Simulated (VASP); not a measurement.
# Si2HIr2 (I4/mmm) in VASP: single point with HSE06

Aim: the single point of Si2HIr2 with HSE06.

Program: VASP 6.6.1. These are calculated values, not measurements. Logs are shortened: lines on timing, memory, paths and dates and some standing lists are left out, and cuts for length are marked.

### Step 1. The cell of the first run

Symmetry: I4/mmm, No. 139, tetragonal system. Conventional cell: a = 3.598 Å, b = 3.598 Å, c = 8.926 Å, α = 90.00°, β = 90.00°, γ = 90.00°. Within 3.7 Å of H (site symmetry 4/mmm) lie 10 Si at 2.78 to 3.34 Å and 8 Ir at 2.87 Å and 4 H at 3.60 Å. Within 2.8 Å of Si (site symmetry 4mm) lie 4 Ir at 2.11 Å and 1 Si at 2.25 Å and 4 H at 2.78 Å. Ir (site symmetry -4m2) has 4 Si at 2.11 Å and 4 Ir at 2.54 Å and 4 H at 2.87 Å within 2.9 Å.

### Step 2. Single point, HSE06

File POSCAR:

```
Si2HIr2
1.0
    0.0000000000      3.5976970000      0.0000000000
    3.5976970000      0.0000000000      0.0000000000
    1.7988490000      1.7988490000     -4.4631230000
H Si Ir
1 2 2
Direct
    0.0000000000      0.0000000000      0.0000000000
    0.3739000000      0.3739000000      0.2522000000
    0.6261000000      0.6261000000      0.7478000000
    0.7500000000      0.2500000000      0.5000000000
    0.2500000000      0.7500000000      0.5000000000
```

File INCAR.step1:

```
SYSTEM = Si2HIr2
  PREC = Accurate
  ENCUT = 400
  EDIFF = 1E-5
  ISMEAR = 1
  SIGMA = 0.0126
  LREAL = .FALSE.
  LASPH = .TRUE.
  NELM = 120
  ALGO = Normal
  ISIF = 2
  LWAVE = .TRUE.
  LCHARG = .FALSE.
  GGA = PE
  NBANDS = 22
  GGA_COMPAT = .FALSE.
```

File INCAR.step2:

```
SYSTEM = Si2HIr2
  PREC = Accurate
  ENCUT = 400
  EDIFF = 1E-6
  ISMEAR = 1
  SIGMA = 0.0126
  LREAL = .FALSE.
  LASPH = .TRUE.
  NELM = 120
  ALGO = Normal
  ISIF = 2
  LWAVE = .FALSE.
  LCHARG = .FALSE.
  GGA = PE
  LHFCALC = .TRUE.
  HFSCREEN = 0.2079
  PRECFOCK = Normal
  ISTART = 1
  NBANDS = 22
  GGA_COMPAT = .FALSE.
```

File KPOINTS:

```
regular mesh
0
G
  3 3 3
  0 0 0
```

Potentials or basis: VASP PAW PBE potentials, release 64 (H, Si, Ir).

Run with:

```console
$ cat potpaw_PBE.64/H/POTCAR potpaw_PBE.64/Si/POTCAR potpaw_PBE.64/Ir/POTCAR > POTCAR
$ cp INCAR.step1 INCAR
$ mpirun -np 1 vasp_std > vasp.out
$ cp INCAR.step2 INCAR
$ mpirun -np 1 vasp_std > vasp.out
```

OUTCAR:

```text
SYSTEM = Si2HIr2
   PREC = Accurate
   ENCUT = 400
   EDIFF = 1E-6
   ISMEAR = 1
   LREAL = .FALSE.
   LASPH = .TRUE.
   NELM = 120
   ISIF = 2
   GGA = PE
   LHFCALC = .TRUE.
   HFSCREEN = 0.2079
   PRECFOCK = Normal
   ISTART = 1

 ion  position               nearest neighbor table
   1  0.000  0.000  0.000-
   2  0.374  0.374  0.252-   5 2.11   4 2.11   4 2.11   5 2.11   3 2.25
   3  0.626  0.626  0.748-   5 2.11   4 2.11   4 2.11   5 2.11   2 2.25
   4  0.750  0.250  0.500-   2 2.11   3 2.11   3 2.11   2 2.11   5 2.54   5 2.54   5 2.54   5 2.54

   5  0.250  0.750  0.500-   2 2.11   3 2.11   3 2.11   2 2.11   4 2.54   4 2.54   4 2.54   4 2.54

  LATTYP: Found a body centered tetragonal cell.
 ALAT       =     3.5976970000
 C/A-ratio  =     2.4810999926

  Lattice vectors:

 A1 = (  -1.7988490000,   1.7988480000,   4.4631230000)
 A2 = (   1.7988480000,  -1.7988490000,   4.4631230000)
 A3 = (   1.7988490000,   1.7988490000,  -4.4631230000)

Analysis of symmetry for initial positions (statically):
=====================================================================
 Subroutine PRICEL returns:
 Original cell was already a primitive cell.

 Routine SETGRP: Setting up the symmetry group for a
 body centered tetragonal supercell.

 Subroutine GETGRP returns: Found 16 space group operations
 (whereof 16 operations were pure point group operations)
 out of a pool of 16 trial point group operations.

The static configuration has the point symmetry D_4h.

Analysis of symmetry for dynamics (positions and initial velocities):
=====================================================================
 Subroutine PRICEL returns:
 Original cell was already a primitive cell.

 Routine SETGRP: Setting up the symmetry group for a
 body centered tetragonal supercell.

 Subroutine GETGRP returns: Found 16 space group operations
 (whereof 16 operations were pure point group operations)
 out of a pool of 16 trial point group operations.

The dynamic configuration has the point symmetry D_4h.

 Subroutine INISYM returns: Found 16 space group operations
 (whereof 16 operations are pure point group operations),
 and found     1 'primitive' translations

----------------------------------------------------------------------------------------

                                     Primitive cell

  volume of cell :      57.7681

  direct lattice vectors                    reciprocal lattice vectors
     0.000000000  3.597697000  0.000000000     0.000000000  0.277955592  0.112029209
     3.597697000  0.000000000  0.000000000     0.277955592  0.000000000  0.112029209
     1.798849000  1.798849000 -4.463123000     0.000000000  0.000000000 -0.224058356

  length of vectors
     3.597697000  3.597697000  5.137234895     0.299682924  0.299682924  0.224058356

  position of ions in fractional coordinates (direct lattice)
     0.000000000  0.000000000  0.000000000
     0.373900000  0.373900000  0.252200000
     0.626100000  0.626100000  0.747800000
     0.750000000  0.250000000  0.500000000
     0.250000000  0.750000000  0.500000000

  ion indices of the primitive-cell ions
   primitive index   ion index
                 1           1
                 2           2
                 3           3
                 4           4
                 5           5

----------------------------------------------------------------------------------------

 KPOINTS: regular mesh

Automatic generation of k-mesh.
 Grid dimensions read from file:
 generate k-points for:    3    3    3

 Generating k-lattice:

  Cartesian coordinates                     Fractional coordinates (reciprocal lattice)
     0.000000000  0.092651864  0.037343070     0.333333333  0.000000000  0.000000000
     0.092651864  0.000000000  0.037343070     0.000000000  0.333333333  0.000000000
     0.000000000  0.000000000 -0.074686119     0.000000000  0.000000000  0.333333333

  Length of vectors
     0.099894308  0.099894308  0.074686119

  Shift w.r.t. Gamma in fractional coordinates (k-lattice)
     0.000000000  0.000000000  0.000000000

 Subroutine IBZKPT returns following result:
 ===========================================

 Found      6 irreducible k-points:

 Following reciprocal coordinates:
            Coordinates               Weight
  0.000000  0.000000  0.000000      1.000000
  0.333333  0.000000  0.000000      8.000000
  0.333333  0.333333  0.000000      8.000000
 -0.333333  0.333333  0.000000      4.000000
  0.000000  0.000000  0.333333      2.000000
 -0.333333  0.000000  0.333333      4.000000
   k-points           NKPTS =      6   k-points in BZ     NKDIM =     27   number of bands    NBANDS=     22
   number of dos      NEDOS =    301   number of ions     NIONS =      5
   total plane-waves  NPLWV =  20736
   dimension x,y,z NGX =    24 NGY =   24 NGZ =   36
   dimension x,y,z NGXF=    48 NGYF=   48 NGZF=   72
   ions per type =               1   2   2
   NGX,Y,Z   is equivalent  to a cutoff of  11.09, 11.09, 11.65 a.u.
   NGXF,Y,Z  is equivalent  to a cutoff of  22.18, 22.18, 23.30 a.u.
 SYSTEM =  Si2HIr2
   PREC   = accura    normal or accurate (medium, high low for compatibility)
   ISTART =      1    job   : 0-new  1-cont  2-samecut
   ICHARG =      0    charge: 1-file 2-atom 10-const
   ISPIN  =      1    spin polarized calculation?
   LNONCOLLINEAR =      F non collinear calculations
   LSORBIT =      F    spin-orbit coupling
   LASPH  =      T    aspherical Exc in radial PAW
   ENCUT  =  400.0 eV  29.40 Ry    5.42 a.u.   5.87  5.87  8.38*2*pi/ulx,y,z
   NELM   =    120;   NELMIN=  2; NELMDL=  0     # of ELM steps
   EDIFF  = 0.1E-05   stopping-criterion for ELM
   LREAL  =      F    real-space projection
   EDIFFG = 0.1E-04   stopping-criterion for IOM
   NSW    =      0    number of steps for IOM
   IBRION =     -1    ionic relax: 0-MD 1-quasi-New 2-CG
   NFREE  =      0    steps in history (QN), initial steepest desc. (CG)
   ISIF   =      2    stress and relaxation
   ISYM   =      3    0-nonsym 1-usesym 2-fastsym
   POTIM  = 0.5000    time-step for ionic-motion
   TEBEG  =    0.0;   TEEND  =   0.0 temperature during run
   PSTRESS=    0.0 pullay stress
   NELECT =      27.0000    total number of electrons
   NUPDOWN=      -1.0000    fix difference up-down
   EMIN   =  10.00;   EMAX   =-10.00  energy-range for DOS
   EFERMI =   0.00;   METHOD = LEGACY
   ISMEAR =     1;   SIGMA  =   0.01  broadening in eV -4-tet -1-fermi 0-gaus
   EFERMI_NEDOS =   21; number of points for ismear=-14 and -15
   IALGO  =     38    algorithm
   IMIX   =      1    mixing-type and parameters
     AMIX     =   0.40;   BMIX     =  1.00
     AMIX_MAG =   1.60;   BMIX_MAG =  1.00
  volume/ion in A,a.u.               =      11.55        77.97
  Fermi-wavevector in a.u.,A,eV,Ry     =   1.270477  2.400853 21.961318  1.614111
  Thomas-Fermi vector in A             =   2.403462
   LORBIT       =      0    0 simple, 1 ext, 2 COOP (PROOUT), +10 PAW based schemes
   GGA     = PE    functional components
   LHFCALC =     T    Hartree Fock is set to
   PRECFOCK=normal    Normal, Fast or Accurate (Low or Medium for compatibility)
   ENCUT4O =  -1.0   cutoff for four orbital integrals eV
   NKREDX  =     1    reduce k-point grid by
   NKREDY  =     1    reduce k-point grid by
   NKREDZ  =     1    reduce k-point grid by
   AEXX    =    0.2500 exact exchange contribution
   HFSCREEN=    0.2079 screening length (either q_TF or 0.3 A-1)
   HFSCREENC=   0.2079 screening length for correlation (either q_TF or 0.3 A-1)
   ENCUTFOCK=  -1.0 apply spherical cutoff to Coloumb kernel
   IVDW    =     0    specifies the selected vdW correction
   LEPSILON=     F    determine dielectric tensor
   LRPA    =     F    only Hartree local field effects (RPA)
 non-spin polarized calculation
 Methfessel and Paxton  Order N= 1 SIGMA  =   0.01
  energy-cutoff  :      400.00
  volume of cell :       57.77
 maximum number of plane-waves:      1055
  NGX = 18; NGY = 18; NGZ = 28

 number of electron      27.0000000 magnetization

 Free energy of the ion-electron system (eV)
  ---------------------------------------------------
  ext. energy  EPLUGINS =         0.00000000
  ---------------------------------------------------
  free energy    TOTEN  =       -31.32697488 eV

  energy without entropy =      -31.32684324  energy(sigma->0) =      -31.32693100

 E-fermi :   9.4555     XC(G=0): -10.0043

 val. band max:        9.3575584883   @ k =  -0.3333   0.0000   0.3333
 cond. band min:       9.4554549556   @ k =   0.0000   0.0000   0.0000
 fundamental gap:      0.0978964672
 Fermi energy:         9.4554549556

 k-point     1 :       0.0000    0.0000    0.0000
  band No.  band energies     occupation
      1      -5.6741      2.00000
      2      -2.8068      2.00000
      3      -0.1601      2.00000
      4       0.5458      2.00000
      5       1.5489      2.00000
      6       1.5489      2.00000
[... 14 lines left out ...]
     21      21.4631      0.00000
     22      21.4631      0.00000

 k-point     2 :       0.3333    0.0000    0.0000
  band No.  band energies     occupation
      1      -3.9026      2.00000
      2      -1.8402      2.00000
      3       1.0883      2.00000
      4       1.2702      2.00000
      5       1.7195      2.00000
      6       2.8586      2.00000
[... 14 lines left out ...]
     21      19.9443      0.00000
     22      21.0549      0.00000

 k-point     3 :       0.3333    0.3333    0.0000
  band No.  band energies     occupation
      1      -2.5511      2.00000
      2      -1.4759      2.00000
      3       0.2610      2.00000
      4       1.2534      2.00000
      5       1.9208      2.00000
      6       3.2005      2.00000
[... 14 lines left out ...]
     21      19.6568      0.00000
     22      20.5134      0.00000

 k-point     4 :      -0.3333    0.3333    0.0000
  band No.  band energies     occupation
      1      -3.0026      2.00000
      2      -0.7901      2.00000
      3      -0.2276      2.00000
      4       1.5155      2.00000
      5       1.9144      2.00000
      6       2.5646      2.00000
[... 14 lines left out ...]
     21      21.9480      0.00000
     22      22.1432      0.00000

 k-point     5 :       0.0000    0.0000    0.3333
  band No.  band energies     occupation
      1      -5.0854      2.00000
      2      -3.2195      2.00000
      3      -0.3339      2.00000
      4       0.5573      2.00000
      5       1.7934      2.00000
      6       1.7934      2.00000
[... 14 lines left out ...]
     21      19.6932      0.00000
     22      20.8570      0.00000

 k-point     6 :      -0.3333    0.0000    0.3333
  band No.  band energies     occupation
      1      -2.9280      2.00000
      2      -2.7495      2.00000
      3       0.7698      2.00000
      4       1.8066      2.00000
      5       2.0027      2.00000
      6       2.9363      2.00000
[... 14 lines left out ...]
     21      19.4644      0.00000
     22      20.0086      0.00000

------------------------ aborting loop because EDIFF is reached ----------------------------------------

  FORCE on cell =-STRESS in cart. coord.  units (eV):
  Direction    XX          YY          ZZ          XY          YZ          ZX
  --------------------------------------------------------------------------------------
  -------------------------------------------------------------------------------------
  Total       43.3106546     43.3106546     26.1579932      0.0000000     -0.0000029     -0.0000029
  in kB     1201.2054841   1201.2054841    725.4825667      0.0000000     -0.0000813     -0.0000813
  external PRESSURE =    1042.6311783 kB  Pullay stress =       0.0000000 kB

 VOLUME and BASIS-vectors are now :
 -----------------------------------------------------------------------------
  energy-cutoff  :      400.00
  volume of cell :       57.77
      direct lattice vectors                 reciprocal lattice vectors
     0.000000000  3.597697000  0.000000000     0.000000000  0.277955592  0.112029209
     3.597697000  0.000000000  0.000000000     0.277955592  0.000000000  0.112029209
     1.798849000  1.798849000 -4.463123000     0.000000000  0.000000000 -0.224058356

 POSITION                                       TOTAL-FORCE (eV/Angst)
 -----------------------------------------------------------------------------------
      0.00000      0.00000      0.00000         0.000000      0.000000      0.000000
      1.79885      1.79885     -1.12560        -0.000001     -0.000001      8.447697
      3.59770      3.59770     -3.33752         0.000001      0.000001     -8.447697
      1.79885      3.59770     -2.23156         0.000000     -0.000000     -0.000000
      3.59770      1.79885     -2.23156        -0.000000      0.000000      0.000000
 -----------------------------------------------------------------------------------
    total drift:                               -0.000000      0.000000     -0.000000

  FREE ENERGIE OF THE ION-ELECTRON SYSTEM (eV)
  ---------------------------------------------------
  free  energy   TOTEN  =       -31.3269748834 eV

  energy  without entropy=      -31.3268432391  energy(sigma->0) =      -31.32693100
```

Run time: 5.8 min. Hardware: 1 thread of Intel Xeon (Emerald Rapids), shared host; peak memory 0.28 GiB.

Results:

```
Free energy            : -31.3270 eV
Pressure               : 104.3 GPa
Largest force          : 8.448 eV/Å
Band gap on the k mesh : zero (an odd number of electrons rules out a gap without spin polarisation)
```

Forces in eV/Å, atoms in the order of the input:
```
H    0.000  0.000  0.000
Si   0.000  0.000  8.448
Si   0.000  0.000 -8.448
Ir   0.000  0.000  0.000
Ir   0.000  0.000  0.000
```

Stress tensor (GPa, compression positive):
```
120.12   0.00   0.00
  0.00 120.12   0.00
  0.00   0.00  72.55
```

Caveat: the k points lie up to 0.63 Å⁻¹ apart, too coarse for converged energies and pressures of a metal; the PAW data sets were made with another functional, which shifts forces and pressure a little; spin-orbit coupling is left out, which moves the levels of the heavy elements; an odd number of electrons without spin polarisation forces a metal; a magnetic or distorted state may lie lower.

The gap in the log of VASP goes by the Fermi energy; the results here count the filled bands.